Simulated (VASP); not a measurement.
Here is a VASP 6.6.1 calculation.

INCAR

```
SYSTEM = FeSi
PREC = Accurate ; ENCUT = 600
EDIFF = 1E-6 ; ISMEAR = 0
SIGMA = 0.01 ; LREAL = .False.
LASPH = .True. ; NELM = 120
ALGO = Normal ; ISIF = 2
LWAVE = .False. ; LCHARG = .False.
GGA = PS ; NBANDS = 34
GGA_COMPAT = .False.
```

Contents of KPOINTS:

```
regular mesh
0
Gamma
  4 4 4
  0 0 0
```

The input POSCAR:

```
FeSi
1.0
    4.4033888676      0.0000000000      0.0000000000
    0.0000000000      4.4033888676      0.0000000000
    0.0000000000      0.0000000000      4.4033888676
Fe Si
4 4
Direct
    0.8631439298      0.6368560702      0.3631439298
    0.6368560702      0.3631439298      0.8631439298
    0.3631439298      0.8631439298      0.6368560702
    0.1368560702      0.1368560702      0.1368560702
    0.1590252795      0.3409747205      0.6590252795
    0.3409747205      0.6590252795      0.1590252795
    0.6590252795      0.1590252795      0.3409747205
    0.8409747205      0.8409747205      0.8409747205
```

Potentials or basis: VASP PAW PBE potentials, release 64 (Fe, Si).

Run with:

```bash
$ cat potpaw_PBE.64/Fe/POTCAR potpaw_PBE.64/Si/POTCAR > POTCAR
$ mpirun -np 1 vasp_std > vasp.out
```

Task: Predict the largest force.

Result: 0.047 eV/Å.

Task: Predict the band gap on the k mesh.

Result: 0.15 eV (least direct gap 0.18 eV).

Task: Estimate the pressure.

Result: 0.6 GPa.

Forces in eV/Å, atoms in the order of the input:
```
Fe  -0.027  0.027 -0.027
Fe   0.027 -0.027 -0.027
Fe  -0.027 -0.027  0.027
Fe   0.027  0.027  0.027
Si  -0.007  0.007 -0.007
Si   0.007 -0.007 -0.007
Si  -0.007 -0.007  0.007
Si   0.007  0.007  0.007
```

Caveat: the PAW data sets were made with another functional, which shifts forces and pressure a little. Spin polarisation is off, so any magnetic state and its effect on volume and gap are missing.

Timing: the PBEsol single point behind this (8 atoms in its input) needed 44 s on one MPI rank of Intel Xeon (Emerald Rapids). The host was shared, so the time is rough.
